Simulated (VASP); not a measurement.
# Sn2C3 (P-3m1) in VASP: notebook, part 2 of 2

VASP 6.6.1. The steps go on from the part before.

## Step 4: Single point, PBE

This run uses another cell than the first one, of 14.36 Å³/atom.

Contents of INCAR:

```
SYSTEM = Sn2C3
PREC     = Accurate       ! precision mode
ENCUT    = 600            ! plane-wave cutoff, eV
EDIFF    = 1E-6           ! SCF threshold, eV
ISMEAR   = 0              ! smearing method
SIGMA    = 0.2            ! smearing width, eV
LREAL    = .False.        ! projectors in reciprocal space
LASPH    = .True.         ! aspherical terms in the spheres
NELM     = 120            ! most SCF steps
ALGO     = Normal         ! electronic algorithm
ISIF     = 2              ! what is computed and relaxed
LWAVE    = .False.        ! write WAVECAR
LCHARG   = .False.        ! write CHGCAR
GGA      = PE             ! functional
NBANDS   = 28             ! bands
GGA_COMPAT= .False.
```

Contents of KPOINTS:

```
Automatic mesh
0
Gamma
  5 5 3
  0 0 0
```

Contents of POSCAR:

```
Sn2C3
1.0
    3.5734804416      0.0000000000      0.0000000000
   -1.7867402208      3.0947248424      0.0000000000
    0.0000000000      0.0000000000      6.4939638784
Sn C
2 3
Direct
    0.3333333333      0.6666666667      0.2337440522
    0.6666666667      0.3333333333      0.7662559478
    0.6666666667      0.3333333333      0.3482361704
    0.3333333333      0.6666666667      0.6517638296
    0.0000000000      0.0000000000      0.0000000000
```

Potentials or basis: VASP PAW PBE potentials, release 64 (Sn_d, C).

Command:

```
> cat potpaw_PBE.64/Sn_d/POTCAR potpaw_PBE.64/C/POTCAR > POTCAR
> mpirun -np 1 vasp_std > vasp.out
```

OUTCAR:

```text
SYSTEM = Sn2C3
   PREC = Accurate
   ENCUT = 600
   EDIFF = 1E-6
   ISMEAR = 0
   LREAL = .False.
   LASPH = .True.
   NELM = 120
   ISIF = 2
   GGA = PE

 ion  position               nearest neighbor table
   1  0.333  0.667  0.234-   3 2.19   3 2.19   3 2.19   5 2.56   5 2.56   5 2.56   4 2.71   2 3.67
                             2 3.67   2 3.67
   2  0.667  0.333  0.766-   4 2.19   4 2.19   4 2.19   5 2.56   5 2.56   5 2.56   3 2.71   1 3.67
                             1 3.67   1 3.67
   3  0.667  0.333  0.348-   1 2.19   1 2.19   1 2.19   2 2.71
   4  0.333  0.667  0.652-   2 2.19   2 2.19   2 2.19   1 2.71
   5  0.000  0.000  0.000-   1 2.56   2 2.56   2 2.56   1 2.56   2 2.56   1 2.56

  LATTYP: Found a hexagonal cell.
 ALAT       =     3.5734804416
 C/A-ratio  =     1.8172658238

  Lattice vectors:

 A1 = (   3.5734804416,   0.0000000000,   0.0000000000)
 A2 = (  -1.7867402208,   3.0947248424,   0.0000000000)
 A3 = (   0.0000000000,   0.0000000000,   6.4939638784)

Analysis of symmetry for initial positions (statically):
[... 166 lines left out ...]

 E-fermi :   7.6607     XC(G=0): -11.1324

 val. band max:        7.5679342168   @ k =   0.0000   0.0000   0.0000
 cond. band min:       7.7001900329   @ k =   0.4000  -0.0000   0.0000
 fundamental gap:      0.1322558161
 Fermi energy:         7.6606891977

 k-point     1 :       0.0000    0.0000    0.0000
  band No.  band energies     occupation
      1     -13.4952      2.00000
      2     -13.4898      2.00000
      3     -13.4404      2.00000
      4     -13.4404      2.00000
      5     -13.4342      2.00000
      6     -13.4342      2.00000
[... 361 lines left out ...]
     27      16.4351      0.00000
     28      16.5168      0.00000

------------------------ aborting loop because EDIFF is reached ----------------------------------------

  FORCE on cell =-STRESS in cart. coord.  units (eV):
  Direction    XX          YY          ZZ          XY          YZ          ZX
  --------------------------------------------------------------------------------------
  -------------------------------------------------------------------------------------
  Total        0.0004562      0.0004562     -0.0410050     -0.0000000     -0.0000000      0.0000000
  in kB        0.0101772      0.0101772     -0.9147966     -0.0000000     -0.0000000      0.0000000
  external PRESSURE =      -0.2981474 kB  Pullay stress =       0.0000000 kB

 VOLUME and BASIS-vectors are now :
 -----------------------------------------------------------------------------
  energy-cutoff  :      600.00
  volume of cell :       71.82
      direct lattice vectors                 reciprocal lattice vectors
     3.573480442  0.000000000  0.000000000     0.279839226  0.161565252  0.000000000
    -1.786740221  3.094724842  0.000000000     0.000000000  0.323130505  0.000000000
     0.000000000  0.000000000  6.493963878     0.000000000  0.000000000  0.153989153

 POSITION                                       TOTAL-FORCE (eV/Angst)
 -----------------------------------------------------------------------------------
     -0.00000      2.06315      1.51793        -0.000000      0.000000      0.001187
      1.78674      1.03157      4.97604         0.000000      0.000000     -0.001187
      1.78674      1.03157      2.26143        -0.000000      0.000000      0.011628
     -0.00000      2.06315      4.23253         0.000000      0.000000     -0.011628
      0.00000      0.00000      0.00000        -0.000000      0.000000      0.000000
 -----------------------------------------------------------------------------------
    total drift:                                0.000000     -0.000000      0.000000

  FREE ENERGIE OF THE ION-ELECTRON SYSTEM (eV)
  ---------------------------------------------------
  free  energy   TOTEN  =       -25.0623222245 eV

  energy  without entropy=      -25.0237646570  energy(sigma->0) =      -25.04304344
```

It took 34 s on 1 thread of Intel Xeon 8481C, shared host; peak memory 0.22 GiB.

What came out:

| Property | Result |
| --- | --- |
| Free energy | -25.0623 eV |
| Pressure | 0.0 GPa |
| Largest force | 0.012 eV/Å |
| Band gap on the k mesh | zero (bands 20 and 21 overlap by 1.14 eV) |

Forces on the atoms (eV/Å):
```
Sn   0.000  0.000  0.001
Sn   0.000  0.000 -0.001
C    0.000  0.000  0.012
C    0.000  0.000 -0.012
C    0.000  0.000  0.000
```

Stress tensor (GPa, compression positive):
```
 0.00  0.00  0.00
 0.00  0.00  0.00
 0.00  0.00 -0.09
```

Caveat: the k points lie up to 0.41 Å⁻¹ apart, too coarse for converged energies and pressures of a metal; spin-orbit coupling is left out, which moves the levels of the heavy elements.

## Step 5: The runs side by side

| cell | k mesh | gap on the mesh (eV) | pressure (GPa) | largest force (eV/Å) |
| --- | --- | --- | --- | --- |
| a = 3.588, b = 3.588, c = 6.471 Å, angles 90.0, 90.0, 120.0°, 5 atoms, atomic positions A | 5 × 5 × 3 | none | -0.6 | - |
| a = 3.320, b = 3.320, c = 8.138 Å, angles 90.0, 90.0, 120.0°, 5 atoms, atomic positions B | 5 × 5 × 2 | none | -0.3 | 0.07 |
| a = 3.573, b = 3.573, c = 6.494 Å, angles 90.0, 90.0, 120.0°, 5 atoms, atomic positions C | 5 × 5 × 3 | none | 0.0 | 0.01 |

Alike in all rows: task single point; level PBE; potentials or basis VASP PAW PBE potentials, release 64 (Sn_d, C); no spin polarisation; cutoff (eV) 600; smearing gaussian 0.2 eV.

Caveats: all runs use coarse meshes; spin-orbit coupling is left out, which moves the levels of the heavy elements.

Absolute energies hang on the potentials; compare differences alone.

The gap in the log of VASP goes by the Fermi energy; the results here count the filled bands.